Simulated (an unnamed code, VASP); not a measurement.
## Two plane-wave programs on AlAs

INCAR

```
SYSTEM = AlAs
PREC     = Accurate       ! precision mode
ENCUT    = 500            ! plane-wave cutoff, eV
EDIFF    = 1E-6           ! SCF threshold, eV
ISMEAR   = -5             ! smearing method
SIGMA    = 0.1            ! smearing width, eV
LREAL    = .False.        ! projectors in reciprocal space
LASPH    = .True.         ! aspherical terms in the spheres
NELM     = 120            ! most SCF steps
ALGO     = Normal         ! electronic algorithm
ISIF     = 2              ! what is computed and relaxed
LWAVE    = .False.        ! write WAVECAR
LCHARG   = .False.        ! write CHGCAR
GGA      = PE             ! functional
NBANDS   = 11             ! bands
GGA_COMPAT= .False.
```

KPOINTS

```
regular mesh
0
Gamma
  8 8 8
  0 0 0
```

File POSCAR:

```
AlAs
1.0
    0.0000000000      2.8028850000      2.8028850000
    2.8028850000      0.0000000000      2.8028850000
    2.8028850000      2.8028850000      0.0000000000
Al As
1 1
Direct
    0.0000000000      0.0000000000      0.0000000000
    0.2500000000      0.2500000000      0.2500000000
```

Input for the unnamed code:

```yaml
crystal:
  lattice:
    - [0.0, 2.802885, 2.802885]
    - [2.802885, 0.0, 2.802885]
    - [2.802885, 2.802885, 0.0]
  atoms:
    - { symbol: Al, position: [0.0, 0.0, 0.0] }
    - { symbol: As, position: [0.25, 0.25, 0.25] }
  symmetry: { tolerance: 0.0003 }
kpoints:
  mp_grid: { grid: [8, 8, 8], shift: [0, 0, 0] }
  band_path:
    path:
      - [-0.375, 0.0, 0.375]
      - [0.0, 0.0, 0.0]
      - [0.0, 0.0, 0.5]
      - [-0.5, -0.25, 0.25]
      - [-0.5, -0.5, 0.0]
    npoints: 13
magnetization:
  spin_polarized: false
scf:
  occupations: { method: tetrahedron }
  lower_state_search: "off"
  max_iter: 200
hamiltonian:
  pseudopotentials: { kind: paw }
  xc: pbe
basis:
  ecutwfc: 420
  fft_grid_basis: typed
output:
  forces: true
  stress: true
  eigenvalues: true
  bader: true
  populations: true
  elf: true
  write_potential: true
  volumetric_format: npy
  dos:
    e_range: [-12, 8]
    de: 0.05
    projected: { site_lists: { Al: [Al], As: [As] } }
checkpoint:
  read: saved_state
```

Alike in both runs: task single point; functional PBE; k mesh 8 × 8 × 8; occupations tetrahedron; no spin polarisation.

|  | VASP | unnamed code |
| --- | --- | --- |
| version | VASP 6.6.1 | unnamed code |
| potentials or method | VASP PAW PBE potentials, release 64 (Al, As), cutoff 500 eV | PAW plane waves |
| valence electrons in the cell | 8 | 18 |

The unnamed code gave:

```
gap on the k mesh at the Fermi level (eV) : 1.39
pressure (GPa)                            : 5.0
```

Question: Estimate VASP's values.

Answer: gap on the k mesh at the Fermi level (eV): 1.38; pressure (GPa): 5.2.

VASP's potentials hold 8 valence electrons a cell and the unnamed code's 18, so a difference there can come from the potentials and not from the codes. The unnamed code's warnings: band table not solved further, product built on unsolved table, tetrahedron derivatives may miss energy slope.
